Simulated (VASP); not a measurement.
# MgO2 (P1) in VASP: single point with r2SCAN

Aim: the single point of MgO2 with r2SCAN.

All numbers are computed with VASP 6.6.1; they aren't measurements. Logs are shortened: lines on timing, memory, paths and dates and some standing lists are left out, and cuts for length are marked.

## 1. The cell of the first run

The typed cell holds 3 atoms: a = 3.955 Å, b = 3.955 Å, c = 3.955 Å, α = 47.88°, β = 47.88°, γ = 47.88°.

## 2. Single point, r2SCAN

POSCAR

```
MgO2
1.0
    3.9549430000      0.0000000000      0.0000000000
    2.6526461039      2.9334353207      0.0000000000
    2.6526442147      1.1776398487      2.6866754735
Mg O
1 2
Direct
    0.0216300000      0.9813700000      0.9766600000
    0.4171200000      0.4242900000      0.4402600000
    0.5692500000      0.5491200000      0.5730400000
```

INCAR.step1

```
SYSTEM = MgO2
  ALGO = Normal
  EDIFF = 1E-5
  ENCUT = 920
  GGA = PE
  GGA_COMPAT = .FALSE.
  ISMEAR = 1
  LASPH = .TRUE.
  LCHARG = .FALSE.
  LREAL = .FALSE.
  LWAVE = .TRUE.
  NBANDS = 18
  NELM = 120
  PREC = Accurate
  SIGMA = 0.1
```

INCAR.step2

```
SYSTEM = MgO2
  ALGO = Normal
  EDIFF = 1E-6
  ENCUT = 920
  GGA_COMPAT = .FALSE.
  ISIF = 2
  ISMEAR = 1
  ISTART = 1
  LASPH = .TRUE.
  LCHARG = .FALSE.
  LMIXTAU = .TRUE.
  LREAL = .FALSE.
  LWAVE = .FALSE.
  METAGGA = R2SCAN
  NBANDS = 18
  NELM = 120
  PREC = Accurate
  SIGMA = 0.1
```

KPOINTS

```
k-points
0
G
  3 3 3
  0 0 0
```

Potentials or basis: VASP PAW PBE potentials, release 64 (Mg_sv, O).

Started as:

```
$ cat potpaw_PBE.64/Mg_sv/POTCAR potpaw_PBE.64/O/POTCAR > POTCAR
$ cp INCAR.step1 INCAR
$ mpirun -np 1 vasp_std > vasp.out
$ cp INCAR.step2 INCAR
$ mpirun -np 1 vasp_std > vasp.out
```

OUTCAR:

```text
SYSTEM = MgO2
   EDIFF = 1E-6
   ENCUT = 920
   ISIF = 2
   ISMEAR = 1
   ISTART = 1
   LASPH = .TRUE.
   LREAL = .FALSE.
   METAGGA = R2SCAN
   NELM = 120
   PREC = Accurate

 ion  position               nearest neighbor table
   1  0.022  0.981  0.977-   3 2.05   2 2.06   3 2.10   2 2.11
   2  0.417  0.424  0.440-   3 1.43   1 2.06   1 2.11
   3  0.569  0.549  0.573-   2 1.43   1 2.05   1 2.10

  LATTYP: Found a trigonal (rhomboedric) cell.
 ALAT       =     3.9549430000
 COS(alpha) =     0.6707159987

  Lattice vectors:

 A1 = (   3.9549430000,   0.0000000000,   0.0000000000)
 A2 = (   2.6526461039,   2.9334353207,   0.0000000000)
 A3 = (   2.6526442147,   1.1776398487,   2.6866754735)

Analysis of symmetry for initial positions (statically):
=====================================================================
 Subroutine PRICEL returns:
 Original cell was already a primitive cell.

 Routine SETGRP: Setting up the symmetry group for a
 trigonal (rhombohedral) supercell.

 Subroutine GETGRP returns: Found  1 space group operations
 (whereof  1 operations were pure point group operations)
 out of a pool of 12 trial point group operations.

The static configuration has the point symmetry C_1 .

Analysis of symmetry for dynamics (positions and initial velocities):
=====================================================================
 Subroutine PRICEL returns:
 Original cell was already a primitive cell.

 Routine SETGRP: Setting up the symmetry group for a
 trigonal (rhombohedral) supercell.

 Subroutine GETGRP returns: Found  1 space group operations
 (whereof  1 operations were pure point group operations)
 out of a pool of 12 trial point group operations.

The dynamic configuration has the point symmetry C_1 .

 Subroutine INISYM returns: Found  1 space group operations
 (whereof  1 operations are pure point group operations),
 and found     1 'primitive' translations

----------------------------------------------------------------------------------------

                                     Primitive cell

  volume of cell :      31.1697

  direct lattice vectors                    reciprocal lattice vectors
     3.954943000  0.000000000  0.000000000     0.252848145 -0.228645452 -0.149424140
     2.652646104  2.933435321  0.000000000     0.000000000  0.340897238 -0.149424140
     2.652644215  1.177639849  2.686675473     0.000000000  0.000000000  0.372207217

  length of vectors
     3.954943000  3.954943000  3.954944000     0.372207604  0.372207604  0.372207217

  position of ions in fractional coordinates (direct lattice)
     0.021630000  0.981370000  0.976660000
     0.417120000  0.424290000  0.440260000
     0.569250000  0.549120000  0.573040000

  ion indices of the primitive-cell ions
   primitive index   ion index
                 1           1
                 2           2
                 3           3

----------------------------------------------------------------------------------------

 KPOINTS: k-points

Automatic generation of k-mesh.
 Grid dimensions read from file:
 generate k-points for:    3    3    3

 Generating k-lattice:

  Cartesian coordinates                     Fractional coordinates (reciprocal lattice)
     0.084282715 -0.076215151 -0.049808047     0.333333333 -0.000000000  0.000000000
     0.000000000  0.113632413 -0.049808047     0.000000000  0.333333333  0.000000000
     0.000000000  0.000000000  0.124069072     0.000000000  0.000000000  0.333333333

  Length of vectors
     0.124069201  0.124069201  0.124069072

  Shift w.r.t. Gamma in fractional coordinates (k-lattice)
     0.000000000  0.000000000  0.000000000

 Subroutine IBZKPT returns following result:
 ===========================================

 Found     14 irreducible k-points:

 Following reciprocal coordinates:
            Coordinates               Weight
  0.000000  0.000000  0.000000      1.000000
  0.333333 -0.000000 -0.000000      2.000000
  0.000000  0.333333  0.000000      2.000000
  0.000000  0.000000  0.333333      2.000000
  0.333333  0.333333  0.000000      2.000000
 -0.333333  0.000000 -0.333333      2.000000
  0.000000  0.333333  0.333333      2.000000
 -0.333333  0.333333  0.000000      2.000000
  0.333333 -0.000000 -0.333333      2.000000
  0.000000 -0.333333  0.333333      2.000000
  0.333333  0.333333  0.333333      2.000000
 -0.333333  0.333333  0.333333      2.000000
  0.333333 -0.333333  0.333333      2.000000
  0.333333  0.333333 -0.333333      2.000000
   k-points           NKPTS =     14   k-points in BZ     NKDIM =     14   number of bands    NBANDS=     18
   number of dos      NEDOS =    301   number of ions     NIONS =      3
   total plane-waves  NPLWV =  64000
   dimension x,y,z NGX =    40 NGY =   40 NGZ =   40
   dimension x,y,z NGXF=    80 NGYF=   80 NGZF=   80
   ions per type =               1   2
   NGX,Y,Z   is equivalent  to a cutoff of  16.81, 16.81, 16.81 a.u.
   NGXF,Y,Z  is equivalent  to a cutoff of  33.63, 33.63, 33.63 a.u.
 SYSTEM =  MgO2
   PREC   = accura    normal or accurate (medium, high low for compatibility)
   ISTART =      1    job   : 0-new  1-cont  2-samecut
   ICHARG =      0    charge: 1-file 2-atom 10-const
   ISPIN  =      1    spin polarized calculation?
   LNONCOLLINEAR =      F non collinear calculations
   LSORBIT =      F    spin-orbit coupling
   LASPH  =      T    aspherical Exc in radial PAW
   ENCUT  =  920.0 eV  67.62 Ry    8.22 a.u.   9.78  9.78  9.78*2*pi/ulx,y,z
   NELM   =    120;   NELMIN=  2; NELMDL=  0     # of ELM steps
   EDIFF  = 0.1E-05   stopping-criterion for ELM
   LREAL  =      F    real-space projection
   EDIFFG = 0.1E-04   stopping-criterion for IOM
   NSW    =      0    number of steps for IOM
   IBRION =     -1    ionic relax: 0-MD 1-quasi-New 2-CG
   NFREE  =      0    steps in history (QN), initial steepest desc. (CG)
   ISIF   =      2    stress and relaxation
   ISYM   =      2    0-nonsym 1-usesym 2-fastsym
   POTIM  = 0.5000    time-step for ionic-motion
   TEBEG  =    0.0;   TEEND  =   0.0 temperature during run
   PSTRESS=    0.0 pullay stress
   NELECT =      22.0000    total number of electrons
   NUPDOWN=      -1.0000    fix difference up-down
   EMIN   =  10.00;   EMAX   =-10.00  energy-range for DOS
   EFERMI =   0.00;   METHOD = LEGACY
   ISMEAR =     1;   SIGMA  =   0.10  broadening in eV -4-tet -1-fermi 0-gaus
   EFERMI_NEDOS =   21; number of points for ismear=-14 and -15
   IALGO  =     38    algorithm
   IMIX   =      4    mixing-type and parameters
     AMIX     =   0.40;   BMIX     =  1.00
     AMIX_MAG =   1.60;   BMIX_MAG =  1.00
  volume/ion in A,a.u.               =      10.39        70.11
  Fermi-wavevector in a.u.,A,eV,Ry     =   1.457600  2.754465 28.906914  2.124598
  Thomas-Fermi vector in A             =   2.574383
   LORBIT       =      0    0 simple, 1 ext, 2 COOP (PROOUT), +10 PAW based schemes
   METAGGA = R2SCAN    functional components
   LHFCALC =     F    Hartree Fock is set to
   AEXX    =    0.0000 exact exchange contribution
   IVDW    =     0    specifies the selected vdW correction
   LEPSILON=     F    determine dielectric tensor
   LRPA    =     F    only Hartree local field effects (RPA)
 non-spin polarized calculation
 Methfessel and Paxton  Order N= 1 SIGMA  =   0.10
  energy-cutoff  :      920.00
  volume of cell :       31.17
 maximum number of plane-waves:      1984
   NGX = 19   NGY = 19   NGZ = 19

 number of electron      22.0000002 magnetization

 Free energy of the ion-electron system (eV)
  ---------------------------------------------------
  ext. energy  EPLUGINS =         0.00000000
  ---------------------------------------------------
  free energy    TOTEN  =       -21.46885154 eV

  energy without entropy =      -21.47035028  energy(sigma->0) =      -21.46935112

 E-fermi :   2.3000     XC(G=0): -10.9931

 val. band max:        2.2348200732   @ k =   0.3333   0.3333   0.3333
 cond. band min:       6.0915039490   @ k =   0.3333   0.3333   0.3333
 fundamental gap:      3.8566838758
 Fermi energy:         2.2999721941

 k-point     1 :       0.0000    0.0000    0.0000
  band No.  band energies     occupation
      1     -74.1474      2.00000
      2     -39.2774      2.00000
      3     -39.2498      2.00000
      4     -39.2469      2.00000
      5     -20.7208      2.00000
      6     -13.0019      2.00000
[... 10 lines left out ...]
     17      18.0122      0.00000
     18      19.9456      0.00000

 k-point     2 :       0.3333   -0.0000   -0.0000
  band No.  band energies     occupation
      1     -74.1459      2.00000
      2     -39.2747      2.00000
      3     -39.2723      2.00000
      4     -39.2524      2.00000
      5     -20.3895      2.00000
      6     -13.2348      2.00000
[... 10 lines left out ...]
     17      18.4285      0.00000
     18      20.2164      0.00000

 k-point     3 :       0.0000    0.3333    0.0000
  band No.  band energies     occupation
      1     -74.1459      2.00000
      2     -39.2761      2.00000
      3     -39.2690      2.00000
      4     -39.2547      2.00000
      5     -20.3975      2.00000
      6     -13.1789      2.00000
[... 10 lines left out ...]
     17      18.1110      0.00000
     18      20.3951      0.00000

 k-point     4 :       0.0000    0.0000    0.3333
  band No.  band energies     occupation
      1     -74.1459      2.00000
      2     -39.2762      2.00000
      3     -39.2708      2.00000
      4     -39.2526      2.00000
      5     -20.3955      2.00000
      6     -13.1946      2.00000
[... 10 lines left out ...]
     17      18.2046      0.00000
     18      20.3009      0.00000

 k-point     5 :       0.3333    0.3333    0.0000
  band No.  band energies     occupation
      1     -74.1459      2.00000
      2     -39.2754      2.00000
      3     -39.2716      2.00000
      4     -39.2529      2.00000
      5     -20.3268      2.00000
      6     -13.5213      2.00000
[... 10 lines left out ...]
     17      18.7600      0.00000
     18      21.4618      0.00000

 k-point     6 :      -0.3333    0.0000   -0.3333
  band No.  band energies     occupation
      1     -74.1459      2.00000
      2     -39.2755      2.00000
      3     -39.2697      2.00000
      4     -39.2551      2.00000
      5     -20.3239      2.00000
      6     -13.5367      2.00000
[... 10 lines left out ...]
     17      18.7960      0.00000
     18      21.5307      0.00000

 k-point     7 :       0.0000    0.3333    0.3333
  band No.  band energies     occupation
      1     -74.1459      2.00000
      2     -39.2760      2.00000
      3     -39.2710      2.00000
      4     -39.2527      2.00000
      5     -20.3334      2.00000
      6     -13.4819      2.00000
[... 10 lines left out ...]
     17      18.6880      0.00000
     18      21.3353      0.00000

 k-point     8 :      -0.3333    0.3333    0.0000
  band No.  band energies     occupation
      1     -74.1452      2.00000
      2     -39.2742      2.00000
      3     -39.2700      2.00000
      4     -39.2679      2.00000
      5     -20.2048      2.00000
      6     -13.4142      2.00000
[... 10 lines left out ...]
     17      17.8213      0.00000
     18      19.7460      0.00000

 k-point     9 :       0.3333   -0.0000   -0.3333
  band No.  band energies     occupation
      1     -74.1452      2.00000
      2     -39.2743      2.00000
      3     -39.2700      2.00000
      4     -39.2679      2.00000
      5     -20.2028      2.00000
      6     -13.4271      2.00000
[... 10 lines left out ...]
     17      17.7551      0.00000
     18      19.7288      0.00000

 k-point    10 :       0.0000   -0.3333    0.3333
  band No.  band energies     occupation
      1     -74.1452      2.00000
      2     -39.2747      2.00000
      3     -39.2700      2.00000
      4     -39.2675      2.00000
      5     -20.2100      2.00000
      6     -13.3804      2.00000
[... 10 lines left out ...]
     17      17.5711      0.00000
     18      19.7756      0.00000

 k-point    11 :       0.3333    0.3333    0.3333
  band No.  band energies     occupation
      1     -74.1473      2.00000
      2     -39.2804      2.00000
      3     -39.2499      2.00000
      4     -39.2470      2.00000
      5     -20.4294      2.00000
      6     -14.1611      2.00000
[... 10 lines left out ...]
     17      20.3426      0.00000
     18      20.5825      0.00000

 k-point    12 :      -0.3333    0.3333    0.3333
  band No.  band energies     occupation
      1     -74.1459      2.00000
      2     -39.2763      2.00000
      3     -39.2720      2.00000
      4     -39.2526      2.00000
      5     -20.2203      2.00000
      6     -13.8982      2.00000
[... 10 lines left out ...]
     17      19.2578      0.00000
     18      21.6568      0.00000

 k-point    13 :       0.3333   -0.3333    0.3333
  band No.  band energies     occupation
      1     -74.1459      2.00000
      2     -39.2769      2.00000
      3     -39.2694      2.00000
      4     -39.2550      2.00000
      5     -20.2219      2.00000
      6     -13.8923      2.00000
[... 10 lines left out ...]
     17      19.1815      0.00000
     18      21.7294      0.00000

 k-point    14 :       0.3333    0.3333   -0.3333
  band No.  band energies     occupation
      1     -74.1459      2.00000
      2     -39.2769      2.00000
      3     -39.2713      2.00000
      4     -39.2528      2.00000
      5     -20.2216      2.00000
      6     -13.8941      2.00000
[... 10 lines left out ...]
     17      19.1802      0.00000
     18      21.6996      0.00000

------------------------ aborting loop because EDIFF is reached ----------------------------------------

  FORCE on cell =-STRESS in cart. coord.  units (eV):
  Direction    XX          YY          ZZ          XY          YZ          ZX
  --------------------------------------------------------------------------------------
  -------------------------------------------------------------------------------------
  Total        0.6321596     -0.7793128     -0.9776008      0.7679119      0.1417569      0.5000795
  in kB       32.4941649    -40.0581085    -50.2504733     39.4720802      7.2865669     25.7050061
  external PRESSURE =     -19.2714723 kB  Pullay stress =       0.0000000 kB

 VOLUME and BASIS-vectors are now :
 -----------------------------------------------------------------------------
  energy-cutoff  :      920.00
  volume of cell :       31.17
      direct lattice vectors                 reciprocal lattice vectors
     3.954943000  0.000000000  0.000000000     0.252848145 -0.228645452 -0.149424140
     2.652646104  2.933435321  0.000000000     0.000000000  0.340897238 -0.149424140
     2.652644215  1.177639849  2.686675473     0.000000000  0.000000000  0.372207217

 POSITION                                       TOTAL-FORCE (eV/Angst)
 -----------------------------------------------------------------------------------
      5.27950      4.02894      2.62397        -0.123560      0.293592      0.514957
      3.94303      1.76309      1.18284        -1.482304     -0.803695     -0.706324
      5.22804      2.28564      1.53957         1.605864      0.510102      0.191366
 -----------------------------------------------------------------------------------
    total drift:                                0.017050     -0.003549     -0.025753

  FREE ENERGIE OF THE ION-ELECTRON SYSTEM (eV)
  ---------------------------------------------------
  free  energy   TOTEN  =       -21.4688515434 eV

  energy  without entropy=      -21.4703502756  energy(sigma->0) =      -21.46935112
```

It took 71 s on 1 thread of Intel Xeon Platinum 8488C (Sapphire Rapids), shared host; peak memory 0.25 GiB.

What came out:

| Property | Result |
| --- | --- |
| Free energy | -21.4689 eV |
| Pressure | -1.9 GPa |
| Largest force | 1.828 eV/Å |
| Band gap on the k mesh | 3.86 eV |

Forces in eV/Å, atoms in the order of the input:
```
Mg  -0.124  0.294  0.515
O   -1.482 -0.804 -0.706
O    1.606  0.510  0.191
```

Caveat: the k points lie up to 0.78 Å⁻¹ apart; the PAW data sets were made with another functional, which shifts forces and pressure a little. A k mesh can miss the band edges.
